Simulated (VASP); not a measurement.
# Si36BMo18 (a cell with a defect) in VASP: further runs, part 2 of 2

VASP 6.6.1.

## 3. Single point, PBE

Contents of INCAR:

```
  PREC = Accurate
  ENCUT = 520
  EDIFF = 1E-7
  ISMEAR = 1
  SIGMA = 0.1
  LREAL = Auto
  LASPH = T
  NELM = 100
  ALGO = Normal
  ISIF = 2
  LWAVE = F
  LCHARG = T
  GGA = PE
  LELF = T
  LVHAR = T
  NBANDS = 232
  LUSENCCL = F
```

Contents of KPOINTS:

```
regular mesh
0
Gamma
  2 2 2
```

Contents of POSCAR:

```
Si36BMo18
1.0
    9.6508102900      0.0000000000      0.0000000000
    0.0000000000      9.6508102900      0.0000000000
   -3.2169367600     -3.2169367600      7.8733419800
Si Mo B
36 18 1
Direct
    0.2228312579      0.2236715531      0.1634868488
    0.1396110293      0.1133344937      0.3405598799
    0.2222881982      0.2208190888      0.6662968079
    0.1106713490      0.1103580533      0.8339332325
    0.2223710800      0.5548036937      0.1650145056
    0.1147771798      0.4480033129      0.3365455915
    0.2205585223      0.5550267045      0.6647293044
    0.1126416187      0.4443392753      0.8313716515
    0.2228690449      0.8849517542      0.1634648921
    0.1148012294      0.7768743051      0.3367475857
    0.2209617335      0.8889313896      0.6657984736
    0.1108044174      0.7787901263      0.8344124526
    0.5516898586      0.2236220859      0.1634190154
    0.4444126573      0.1115206100      0.3344710158
    0.5545640406      0.2223843371      0.6665818795
    0.4458468436      0.1107527195      0.8354773565
    0.5533634356      0.5549627037      0.1652233800
    0.4447769788      0.4463723747      0.3349761700
    0.5548537213      0.5577011480      0.6671980896
    0.4420365905      0.4448916383      0.8330062467
    0.5517298734      0.8849781514      0.1636547175
    0.4449363240      0.7773721354      0.3351889419
    0.5554030326      0.8870983668      0.6688313512
    0.4447024778      0.7791872158      0.8354712091
    0.8863366190      0.2465310058      0.1593750357
    0.7531919336      0.1134079485      0.3408215554
    0.8881276085      0.2221360711      0.6662786732
    0.7776136108      0.1116114339      0.8339320308
    0.8882248419      0.5552971628      0.1657279316
    0.7761236856      0.4480464408      0.3367804831
    0.8889963729      0.5538898933      0.6647274596
    0.7773578179      0.4451747023      0.8336196159
    0.8864137514      0.8601161995      0.1596615705
    0.7760784611      0.7769151396      0.3367312634
    0.8893862967      0.8890689394      0.6662756280
    0.7789251332      0.7774600776      0.8339190059
   -0.0002043005      0.0015520816      0.0042522620
   -0.0018095747     -0.0000680579      0.4959484491
    0.0004797975      0.3341818322     -0.0016264881
   -0.0021406751      0.3290968544      0.4943497124
    0.0010384894      0.6646210746     -0.0010466527
   -0.0004147776      0.6669742186      0.5000690816
    0.3327634039      0.0001542827      0.0001347655
    0.3351215024     -0.0012962478      0.5012502940
    0.3323251595      0.3330289103     -0.0017564269
    0.3345408364      0.3348296714      0.5001783257
    0.3322561409      0.6657286134     -0.0010981272
    0.3340215464      0.6674858145      0.5013063179
    0.6706253115      0.0018804973      0.0058457164
    0.6655658941     -0.0007450410      0.5018249441
    0.6648591950      0.3344630538     -0.0007997259
    0.6652848745      0.3348904650      0.5010089922
    0.6649119437      0.6652039663      0.0000357337
    0.6667192447      0.6674189408      0.5019656399
   -0.0839100635      0.0836375178      0.2501024522
```

Potentials or basis: VASP PAW PBE potentials, release 64 (Si, Mo_sv, B).

Started as:

```console
$ cat potpaw_PBE.64/Si/POTCAR potpaw_PBE.64/Mo_sv/POTCAR potpaw_PBE.64/B/POTCAR > POTCAR
$ mpirun -np 1 vasp_std > vasp.out
```

OUTCAR:

```text
PREC = Accurate
   ENCUT = 520
   EDIFF = 1E-7
   ISMEAR = 1
   LREAL = Auto
   LASPH = T
   NELM = 100
   ISIF = 2
   GGA = PE

 ion  position               nearest neighbor table
   1  0.223  0.224  0.163-   2 2.55  45 2.59   4 2.59  43 2.61  39 2.62  18 2.63  37 2.63  14 2.65
                             6 2.65  46 2.65
   2  0.140  0.113  0.341-  55 2.00  46 2.47  44 2.47   1 2.55   9 2.55   3 2.58  37 2.66  40 2.73
                            38 2.74  14 2.96  33 2.99  25 3.00
   3  0.222  0.221  0.666-   2 2.58  45 2.61   8 2.62  20 2.62  44 2.63  38 2.63   4 2.63  16 2.64
[... 2107 lines left out ...]
  Total       13.2612108     13.2627388      5.6274291      0.9112191      1.3618520      1.3594653
  in kB       28.9739089     28.9772473     12.2951532      1.9908876      2.9754581      2.9702433
  external PRESSURE =      23.4154365 kB  Pullay stress =       0.0000000 kB

 VOLUME and BASIS-vectors are now :
 -----------------------------------------------------------------------------
  energy-cutoff  :      520.00
  volume of cell :      733.31
      direct lattice vectors                 reciprocal lattice vectors
     9.650810290  0.000000000  0.000000000     0.103618242 -0.000000000  0.042336956
     0.000000000  9.650810290  0.000000000    -0.000000000  0.103618242  0.042336956
    -3.216936760 -3.216936760  7.873341980     0.000000000  0.000000000  0.127010868

 POSITION                                       TOTAL-FORCE (eV/Angst)
 -----------------------------------------------------------------------------------
      1.62458      1.63268      1.28719        -0.005393      0.002720      0.002223
      0.25180     -0.00179      2.68134        -0.000656      0.003454     -0.012436
      0.00183     -0.01235      5.24598         0.003289      0.006324      0.003776
     -1.61464     -1.61767      6.56584        -0.004309     -0.003093     -0.003571
      1.61522      4.82346      1.29922         0.000452      0.001869      0.004729
      0.02505      3.24095      2.64974        -0.004475     -0.001740     -0.003500
[... 47 lines left out ...]
      4.81959      4.82634      3.95215        -0.003390     -0.003472      0.000622
      8.03645      0.00261      1.96914         0.006946     -0.007271     -0.000038
 -----------------------------------------------------------------------------------
    total drift:                                0.005380     -0.004974      0.001353

  FREE ENERGIE OF THE ION-ELECTRON SYSTEM (eV)
  ---------------------------------------------------
  free  energy   TOTEN  =      -423.0654415099 eV

  energy  without entropy=     -423.0560872585  energy(sigma->0) =     -423.06232343
```

stdout:

```text
Offloading initialized ...    1 GPUs detected
 POSCAR found type information on POSCAR SiMoB
 POSCAR found :  3 types and      55 ions
 scaLAPACK will be used selectively (only on CPU)
 LDA part: xc-table for (Slater+PW92), standard interpolation
 POSCAR, INCAR and KPOINTS ok, starting setup
 FFT: planning ... GRIDC
 FFT: planning ... GRID_SOFT
 FFT: planning ... GRID
 WAVECAR not read
 entering main loop
```

Wall time 6.3 min (1 × NVIDIA H100 80GB with 1 thread of AMD EPYC 7R13 (Zen 3), shared host); peak memory 2.2 GiB.

What came out:

| Quantity | Value |
| --- | --- |
| Free energy | -423.0654 eV |
| Pressure | 2.3 GPa |
| Largest force | 0.020 eV/Å |
| Band gap on the k mesh | zero (an odd number of electrons rules out a gap without spin polarisation) |

Forces in eV/Å, atoms in the order of the input:
```
Si  -0.005  0.003  0.002
Si  -0.001  0.003 -0.012
Si   0.003  0.006  0.004
Si  -0.004 -0.003 -0.004
Si   0.000  0.002  0.005
Si  -0.004 -0.002 -0.004
Si   0.000  0.001  0.000
Si  -0.003 -0.006 -0.010
Si   0.001  0.003  0.003
Si  -0.004 -0.001 -0.005
Si   0.002  0.004  0.003
Si  -0.003 -0.003 -0.004
Si   0.006 -0.004  0.009
Si   0.014 -0.004 -0.002
Si   0.005  0.003  0.005
Si  -0.002 -0.003 -0.004
Si   0.005  0.001  0.004
Si   0.000 -0.004 -0.003
Si   0.004  0.002  0.006
Si  -0.001 -0.004 -0.004
Si   0.002  0.002  0.005
Si   0.000  0.000 -0.005
Si   0.006  0.003  0.010
Si   0.000 -0.002  0.000
Si  -0.005 -0.013  0.011
Si   0.014  0.004 -0.011
Si   0.004  0.004 -0.001
Si  -0.005 -0.003 -0.001
Si   0.004 -0.011  0.003
Si   0.003 -0.006 -0.008
Si   0.002  0.003  0.004
Si  -0.003 -0.004 -0.004
Si  -0.004  0.000  0.012
Si  -0.003  0.006 -0.005
Si   0.003  0.004  0.003
Si  -0.006 -0.002 -0.005
Mo   0.000  0.004  0.000
Mo  -0.004  0.001  0.002
Mo   0.011  0.005  0.004
Mo  -0.006  0.014  0.014
Mo   0.005  0.006  0.003
Mo  -0.001 -0.003  0.003
Mo   0.002  0.002 -0.003
Mo  -0.007 -0.005 -0.003
Mo   0.002  0.003 -0.001
Mo  -0.006 -0.003  0.003
Mo   0.003  0.001  0.001
Mo  -0.002 -0.003 -0.001
Mo  -0.012  0.006 -0.013
Mo  -0.007 -0.009 -0.003
Mo  -0.001  0.007 -0.003
Mo  -0.009  0.000  0.002
Mo   0.003  0.006 -0.004
Mo  -0.003 -0.003  0.001
B    0.007 -0.007  0.000
```

Caveat: the k points lie up to 0.40 Å⁻¹ apart, too coarse for converged energies and pressures of a metal; an odd number of electrons without spin polarisation forces a metal; a magnetic or distorted state may lie lower.
